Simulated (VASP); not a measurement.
Here is a VASP 6.6.1 calculation.

Contents of INCAR:

```
SYSTEM = Si4O7
PREC     = Accurate       ! precision mode
ENCUT    = 520            ! plane-wave cutoff, eV
EDIFF    = 1E-6           ! SCF threshold, eV
ISMEAR   = 0              ! smearing method
SIGMA    = 0.05           ! smearing width, eV
LREAL    = .FALSE.        ! projectors in reciprocal space
LASPH    = .TRUE.         ! aspherical terms in the spheres
NELM     = 120            ! most SCF steps
ALGO     = Normal         ! electronic algorithm
ISIF     = 2              ! what is computed and relaxed
LWAVE    = .FALSE.        ! write WAVECAR
LCHARG   = .FALSE.        ! write CHGCAR
GGA      = PS             ! functional
NBANDS   = 40             ! bands
GGA_COMPAT= .FALSE.
```

The input KPOINTS:

```
Automatic mesh
0
G
  4 4 4
  0 0 0
```

File POSCAR:

```
Si4O7
1.0
    5.0280710683      0.0000000000      0.0000000000
    0.0000000000      5.0280710683      0.0000000000
    0.0000000000      0.0000000000      7.0088699743
Si O
4 7
Direct
    0.2980688188      0.2980688188      0.0000000000
    0.2019311812      0.7980688188      0.2500000000
    0.7019311812      0.7019311812      0.5000000000
    0.7980688188      0.2019311812      0.7500000000
    0.3980464015      0.7395636083      0.4283767439
    0.7604363917      0.8980464015      0.6783767439
    0.6019535985      0.2604363917      0.9283767439
    0.7395636083      0.3980464015      0.5716232561
    0.8980464015      0.7604363917      0.3216232561
    0.2440471457      0.3648329434      0.1554457697
    0.1019535985      0.2395636083      0.8216232561
```

Potentials or basis: VASP PAW PBE potentials, release 64 (Si, O).

Run with:

```console
$ cat potpaw_PBE.64/Si/POTCAR potpaw_PBE.64/O/POTCAR > POTCAR
$ mpirun -np 1 vasp_std > vasp.out
```

Problem. Estimate the largest force.

Solution. 51.158 eV/Å.

Problem. What does it give for the pressure?

Solution. 18.8 GPa.

Stress tensor (GPa, compression positive):
```
  4.85  -3.74 -11.84
 -3.74   3.73  15.15
-11.84  15.15  47.71
```

Caveat: the cell differs from its parent crystal (atoms taken out, atom 10 moved 0.500 of the way to it and +0.225 Å across, host rigid); atoms lie so close that the PAW spheres overlap strongly, which falsifies energies and pressures; the PAW data sets were made with another functional, which shifts forces and pressure a little.

Time and hardware: the PBEsol single point behind this (11 atoms in its input) took 7.8 min on one MPI rank of virtual AMD Turin. The machine was shared with other jobs.
